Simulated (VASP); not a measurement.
# AsSe3 (P6_3/mmc) in VASP: single point with PBE

Aim: the single point of AsSe3 with PBE.

All numbers are computed with VASP 6.6.1; they aren't measurements. Logs are shortened: lines on timing, memory, paths and dates and some standing lists are left out, and cuts for length are marked.

## (1) The cell of the first run

It takes space group P6_3/mmc (No. 194, hexagonal). Conventional cell: a = 9.720 Å, b = 9.720 Å, c = 3.131 Å, α = 90.00°, β = 90.00°, γ = 120.00°. As (site symmetry -6m2) has 6 Se at 2.58 Å and 2 As at 3.13 Å within 3.4 Å. Se (site symmetry mm2) has 2 As at 2.58 Å and 2 Se at 3.13 Å within 3.4 Å.

The cell was generated, and may not be a known phase.

## (2) Single point, PBE

INCAR reads:

```
  ALGO = Normal
  EDIFF = 1E-6
  ENCUT = 500
  GGA = PE
  GGA_COMPAT = F
  ISIF = 2
  ISMEAR = 0
  LASPH = T
  LCHARG = F
  LREAL = F
  LWAVE = F
  NBANDS = 33
  NELM = 120
  PREC = Accurate
  SIGMA = 0.2
```

KPOINTS reads:

```
k-points
0
Gamma
  2 2 5
```

POSCAR reads:

```
AsSe3
1.0
    9.7197077259     -0.0000000029      0.0000000000
   -4.8598538604      8.4175138095      0.0000000000
    0.0000000000      0.0000000000      3.1314308864
As Se
2 6
Direct
    0.6666666667      0.3333333333      0.2500000000
    0.3333333333      0.6666666667      0.7500000000
    0.4233635427      0.2116817713      0.7500000000
    0.7883182287      0.2116817713      0.7500000000
    0.7883182287      0.5766364573      0.7500000000
    0.5766364573      0.7883182287      0.2500000000
    0.2116817713      0.7883182287      0.2500000000
    0.2116817713      0.4233635427      0.2500000000
```

Potentials or basis: VASP PAW PBE potentials, release 64 (As, Se).

On the command line:

```bash
> cat potpaw_PBE.64/As/POTCAR potpaw_PBE.64/Se/POTCAR > POTCAR
> mpirun -np 1 vasp_std > vasp.out
```

OUTCAR:

```text
EDIFF = 1E-6
   ENCUT = 500
   GGA = PE
   ISIF = 2
   ISMEAR = 0
   LASPH = T
   LREAL = F
   NELM = 120
   PREC = Accurate

 ion  position               nearest neighbor table
   1  0.667  0.333  0.250-   4 2.58   4 2.58   3 2.58   3 2.58   5 2.58   5 2.58
   2  0.333  0.667  0.750-   7 2.58   7 2.58   6 2.58   6 2.58   8 2.58   8 2.58
   3  0.423  0.212  0.750-   1 2.58   1 2.58
   4  0.788  0.212  0.750-   1 2.58   1 2.58
   5  0.788  0.577  0.750-   1 2.58   1 2.58
   6  0.577  0.788  0.250-   2 2.58   2 2.58
   7  0.212  0.788  0.250-   2 2.58   2 2.58
   8  0.212  0.423  0.250-   2 2.58   2 2.58

  LATTYP: Found a hexagonal cell.
 ALAT       =     9.7197077259
 C/A-ratio  =     0.3221733590

  Lattice vectors:

 A1 = (   9.7197077259,  -0.0000000029,   0.0000000000)
 A2 = (  -4.8598538604,   8.4175138095,   0.0000000000)
 A3 = (   0.0000000000,   0.0000000000,   3.1314308864)

Analysis of symmetry for initial positions (statically):
=====================================================================
 Subroutine PRICEL returns:
 Original cell was already a primitive cell.

 Routine SETGRP: Setting up the symmetry group for a
 hexagonal supercell.

 Subroutine GETGRP returns: Found 24 space group operations
 (whereof 12 operations were pure point group operations)
 out of a pool of 24 trial point group operations.

The static configuration has the point symmetry D_3d.
 The point group associated with its full space group is D_6h.

Analysis of symmetry for dynamics (positions and initial velocities):
=====================================================================
 Subroutine PRICEL returns:
 Original cell was already a primitive cell.

 Routine SETGRP: Setting up the symmetry group for a
 hexagonal supercell.

 Subroutine GETGRP returns: Found 24 space group operations
 (whereof 12 operations were pure point group operations)
 out of a pool of 24 trial point group operations.

The dynamic configuration has the point symmetry D_3d.
 The point group associated with its full space group is D_6h.

 Subroutine INISYM returns: Found 24 space group operations
 (whereof 12 operations are pure point group operations),
 and found     1 'primitive' translations

----------------------------------------------------------------------------------------

                                     Primitive cell

  volume of cell :     256.2004

  direct lattice vectors                    reciprocal lattice vectors
     9.719707726 -0.000000003  0.000000000     0.102883752  0.059399962  0.000000000
    -4.859853860  8.417513810  0.000000000     0.000000000  0.118799924  0.000000000
     0.000000000  0.000000000  3.131430886     0.000000000  0.000000000  0.319342830

  length of vectors
     9.719707726  9.719707726  3.131430886     0.118799924  0.118799924  0.319342830

  position of ions in fractional coordinates (direct lattice)
     0.666666667  0.333333333  0.250000000
     0.333333333  0.666666667  0.750000000
     0.423363543  0.211681771  0.750000000
     0.788318229  0.211681771  0.750000000
     0.788318229  0.576636457  0.750000000
     0.576636457  0.788318229  0.250000000
     0.211681771  0.788318229  0.250000000
     0.211681771  0.423363543  0.250000000

  ion indices of the primitive-cell ions
   primitive index   ion index
                 1           1
                 2           2
                 3           3
                 4           4
                 5           5
                 6           6
                 7           7
                 8           8

----------------------------------------------------------------------------------------

 KPOINTS: k-points

Automatic generation of k-mesh.
 Grid dimensions read from file:
 generate k-points for:    2    2    5

 Generating k-lattice:

  Cartesian coordinates                     Fractional coordinates (reciprocal lattice)
     0.051441876  0.029699981  0.000000000     0.500000000  0.000000000  0.000000000
     0.000000000  0.059399962  0.000000000     0.000000000  0.500000000  0.000000000
     0.000000000  0.000000000  0.063868566     0.000000000  0.000000000  0.200000000

  Length of vectors
     0.059399962  0.059399962  0.063868566

  Shift w.r.t. Gamma in fractional coordinates (k-lattice)
     0.000000000  0.000000000  0.000000000

 Subroutine IBZKPT returns following result:
 ===========================================

 Found      6 irreducible k-points:

 Following reciprocal coordinates:
            Coordinates               Weight
  0.000000  0.000000  0.000000      1.000000
  0.500000  0.000000  0.000000      3.000000
  0.000000  0.000000  0.200000      2.000000
  0.500000  0.000000  0.200000      6.000000
  0.000000  0.000000  0.400000      2.000000
  0.500000  0.000000  0.400000      6.000000
   k-points           NKPTS =      6   k-points in BZ     NKDIM =      6   number of bands    NBANDS=     33
   number of dos      NEDOS =    301   number of ions     NIONS =      8
   total plane-waves  NPLWV = 124416
   dimension x,y,z NGX =    72 NGY =   72 NGZ =   24
   dimension x,y,z NGXF=   144 NGYF=  144 NGZF=   48
   ions per type =               2   6
   NGX,Y,Z   is equivalent  to a cutoff of  12.31, 12.31, 12.74 a.u.
   NGXF,Y,Z  is equivalent  to a cutoff of  24.63, 24.63, 25.48 a.u.
 SYSTEM =  unknown system
   PREC   = accura    normal or accurate (medium, high low for compatibility)
   ISTART =      0    job   : 0-new  1-cont  2-samecut
   ICHARG =      2    charge: 1-file 2-atom 10-const
   ISPIN  =      1    spin polarized calculation?
   LNONCOLLINEAR =      F non collinear calculations
   LSORBIT =      F    spin-orbit coupling
   LASPH  =      T    aspherical Exc in radial PAW
   ENCUT  =  500.0 eV  36.75 Ry    6.06 a.u.  17.72 17.72  5.71*2*pi/ulx,y,z
   NELM   =    120;   NELMIN=  2; NELMDL= -5     # of ELM steps
   EDIFF  = 0.1E-05   stopping-criterion for ELM
   LREAL  =      F    real-space projection
   EDIFFG = 0.1E-04   stopping-criterion for IOM
   NSW    =      0    number of steps for IOM
   IBRION =     -1    ionic relax: 0-MD 1-quasi-New 2-CG
   NFREE  =      0    steps in history (QN), initial steepest desc. (CG)
   ISIF   =      2    stress and relaxation
   ISYM   =      2    0-nonsym 1-usesym 2-fastsym
   POTIM  = 0.5000    time-step for ionic-motion
   TEBEG  =    0.0;   TEEND  =   0.0 temperature during run
   PSTRESS=    0.0 pullay stress
   NELECT =      46.0000    total number of electrons
   NUPDOWN=      -1.0000    fix difference up-down
   EMIN   =  10.00;   EMAX   =-10.00  energy-range for DOS
   EFERMI =   0.00;   METHOD = LEGACY
   ISMEAR =     0;   SIGMA  =   0.20  broadening in eV -4-tet -1-fermi 0-gaus
   EFERMI_NEDOS =   21; number of points for ismear=-14 and -15
   IALGO  =     38    algorithm
   IMIX   =      4    mixing-type and parameters
     AMIX     =   0.40;   BMIX     =  1.00
     AMIX_MAG =   1.60;   BMIX_MAG =  1.00
  volume/ion in A,a.u.               =      32.03       216.12
  Fermi-wavevector in a.u.,A,eV,Ry     =   0.923565  1.745285 11.605394  0.852972
  Thomas-Fermi vector in A             =   2.049216
   LORBIT       =      0    0 simple, 1 ext, 2 COOP (PROOUT), +10 PAW based schemes
   GGA     = PE    functional components
   LHFCALC =     F    Hartree Fock is set to
   AEXX    =    0.0000 exact exchange contribution
   IVDW    =     0    specifies the selected vdW correction
   LEPSILON=     F    determine dielectric tensor
   LRPA    =     F    only Hartree local field effects (RPA)
 non-spin polarized calculation
 Gauss-broadening in eV      SIGMA  =   0.20
  energy-cutoff  :      500.00
  volume of cell :      256.20
 maximum number of plane-waves:      6528
 NGX is ok and might be reduce to    72

 number of electron      45.9999997 magnetization

 Free energy of the ion-electron system (eV)
  ---------------------------------------------------
  ext. energy  EPLUGINS =         0.00000000
  ---------------------------------------------------
  free energy    TOTEN  =       -27.30866839 eV

  energy without entropy =      -27.14019809  energy(sigma->0) =      -27.22443324

 E-fermi :   1.0592     XC(G=0):  -7.8757

 val. band max:        1.0088211664   @ k =   0.0000   0.0000   0.4000
 cond. band min:       1.0615905059   @ k =   0.5000   0.0000   0.4000
 fundamental gap:      0.0527693395
 Fermi energy:         1.0591868654

 k-point     1 :       0.0000    0.0000    0.0000
  band No.  band energies     occupation
      1     -13.9702      2.00000
      2     -13.8347      2.00000
      3     -11.8354      2.00000
      4     -11.8354      2.00000
      5     -11.7048      2.00000
      6     -11.7048      2.00000
[... 25 lines left out ...]
     32       5.8654      0.00000
     33       6.1606      0.00000

 k-point     2 :       0.5000    0.0000    0.0000
  band No.  band energies     occupation
      1     -13.9259      2.00000
      2     -13.8809      2.00000
      3     -11.8986      2.00000
      4     -11.8567      2.00000
      5     -11.6815      2.00000
      6     -11.6362      2.00000
[... 25 lines left out ...]
     32       6.0583      0.00000
     33       6.5284      0.00000

 k-point     3 :       0.0000    0.0000    0.2000
  band No.  band energies     occupation
      1     -13.4275      2.00000
      2     -13.2930      2.00000
      3     -11.4300      2.00000
      4     -11.4300      2.00000
      5     -11.3086      2.00000
      6     -11.3086      2.00000
[... 25 lines left out ...]
     32       5.1629      0.00000
     33       6.6579      0.00000

 k-point     4 :       0.5000    0.0000    0.2000
  band No.  band energies     occupation
      1     -13.3836      2.00000
      2     -13.3389      2.00000
      3     -11.4880      2.00000
      4     -11.4490      2.00000
      5     -11.2878      2.00000
      6     -11.2457      2.00000
[... 25 lines left out ...]
     32       5.1567      0.00000
     33       7.3410      0.00000

 k-point     5 :       0.0000    0.0000    0.4000
  band No.  band energies     occupation
      1     -11.9280      2.00000
      2     -11.8127      2.00000
      3     -10.5478      2.00000
      4     -10.5478      2.00000
      5     -10.4824      2.00000
      6     -10.4824      2.00000
[... 25 lines left out ...]
     32       5.5271      0.00000
     33       8.1278      0.00000

 k-point     6 :       0.5000    0.0000    0.4000
  band No.  band energies     occupation
      1     -11.8902      2.00000
      2     -11.8519      2.00000
      3     -10.5789      2.00000
      4     -10.5573      2.00000
      5     -10.4726      2.00000
      6     -10.4506      2.00000
[... 25 lines left out ...]
     32       5.2773      0.00000
     33       7.6259      0.00000

------------------------ aborting loop because EDIFF is reached ----------------------------------------

  FORCE on cell =-STRESS in cart. coord.  units (eV):
  Direction    XX          YY          ZZ          XY          YZ          ZX
  --------------------------------------------------------------------------------------
  -------------------------------------------------------------------------------------
  Total       -0.1361642     -0.1361642     -0.4485963     -0.0000000     -0.0000000      0.0000000
  in kB       -0.8515178     -0.8515178     -2.8053458     -0.0000000     -0.0000000      0.0000000
  external PRESSURE =      -1.5027938 kB  Pullay stress =       0.0000000 kB

 VOLUME and BASIS-vectors are now :
 -----------------------------------------------------------------------------
  energy-cutoff  :      500.00
  volume of cell :      256.20
      direct lattice vectors                 reciprocal lattice vectors
     9.719707726 -0.000000003  0.000000000     0.102883752  0.059399962  0.000000000
    -4.859853860  8.417513810  0.000000000     0.000000000  0.118799924  0.000000000
     0.000000000  0.000000000  3.131430886     0.000000000  0.000000000  0.319342830

 POSITION                                       TOTAL-FORCE (eV/Angst)
 -----------------------------------------------------------------------------------
      4.85985      2.80584      0.78286         0.000000      0.000000      0.000000
      0.00000      5.61168      2.34857         0.000000     -0.000000      0.000000
      3.08623      1.78183      2.34857         0.038311      0.022119      0.000000
      6.63348      1.78183      2.34857        -0.038311      0.022119     -0.000000
      4.85985      4.85385      2.34857        -0.000000     -0.044238      0.000000
      1.77363      6.63568      0.78286        -0.038311     -0.022119      0.000000
     -1.77363      6.63568      0.78286         0.038311     -0.022119      0.000000
      0.00000      3.56367      0.78286         0.000000      0.044238     -0.000000
 -----------------------------------------------------------------------------------
    total drift:                               -0.000000      0.000000     -0.000000

  FREE ENERGIE OF THE ION-ELECTRON SYSTEM (eV)
  ---------------------------------------------------
  free  energy   TOTEN  =       -27.3086683892 eV

  energy  without entropy=      -27.1401980875  energy(sigma->0) =      -27.22443324
```

Wall time 44 s (1 thread of Intel Xeon 8481C, shared host); peak memory 0.35 GiB.

Results:

```
Free energy            : -27.3087 eV
Pressure               : -0.2 GPa
Largest force          : 0.044 eV/Å
Band gap on the k mesh : zero (bands 23 and 24 overlap by 1.54 eV)
```

Forces in eV/Å, atoms in the order of the input:
```
As   0.000  0.000  0.000
As   0.000  0.000  0.000
Se   0.038  0.022  0.000
Se  -0.038  0.022  0.000
Se   0.000 -0.044  0.000
Se  -0.038 -0.022  0.000
Se   0.038 -0.022  0.000
Se   0.000  0.044  0.000
```

Stress tensor (GPa, compression positive):
```
-0.09  0.00  0.00
 0.00 -0.09  0.00
 0.00  0.00 -0.28
```

Levels at points of the mesh, in eV from the Fermi level:
| k point | band 19 | band 20 | band 21 | band 22 | band 23 | band 24 | band 25 | band 26 | band 27 | band 28 |
| --- | --- | --- | --- | --- | --- | --- | --- | --- | --- | --- |
| (0.00, 0.00, 0.00) | -0.61 | -0.10 | 0.21 | 1.10 | 1.44 | 1.44 | 1.55 | 1.55 | 3.31 | 3.31 |
| (0.50, 0.00, 0.00) | -0.58 | -0.54 | 0.42 | 0.76 | 1.39 | 1.43 | 1.56 | 1.60 | 3.04 | 3.62 |

Caveat: the k points lie up to 0.40 Å⁻¹ apart, too coarse for converged energies and pressures of a metal; this functional lacks dispersion, which binds layers or chains, so the pressure and a relaxed spacing across them are unreliable.

The gap in the log of VASP goes by the Fermi energy; the results here count the filled bands.